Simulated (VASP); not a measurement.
**Cu: single point with PBEsol**

Cu:

```
CELL_PARAMETERS angstrom
1.21584 -3.94637 0.00000
1.21584 3.94637 0.00000
0.00000 0.00000 2.47458
ATOMIC_POSITIONS crystal
Cu 0.86610 0.13390 0.75000
Cu 0.13390 0.86610 0.25000
```

```
Program             : VASP 6.6.1
Task                : single point
Functional          : PBEsol
Potentials or basis : VASP PAW PBE potentials, release 64 (Cu)
Cutoff              : 520 eV
k mesh              : 11 × 11 × 11
Occupations         : fermi-dirac, width 0.05 eV
Spin                : no spin polarisation
```

| Quantity | Value |
| --- | --- |
| Pressure | 0.7 GPa |
| Largest force | 0.005 eV/Å |
| Band gap on the k mesh | zero (bands 11 and 12 overlap by 5.41 eV) |

Forces on the atoms (eV/Å):
```
Cu   0.000 -0.005  0.000
Cu   0.000  0.005  0.000
```

Stress tensor (GPa, compression positive):
```
0.60 0.00 0.00
0.00 0.76 0.00
0.00 0.00 0.76
```

Levels at points of the mesh, in eV from the Fermi level:
| k point | band 9 | band 10 | band 11 | band 12 | band 13 | band 14 |
| --- | --- | --- | --- | --- | --- | --- |
| (0.00, 0.00, 0.00) | -1.85 | -1.71 | -1.45 | -0.05 | 4.93 | 14.64 |

Wall time 2.1 min on 1 thread of Intel Xeon 8259CL (shared host), peak memory 0.21 GiB.

Caveat: the PAW data sets were made with another functional, which shifts forces and pressure a little.
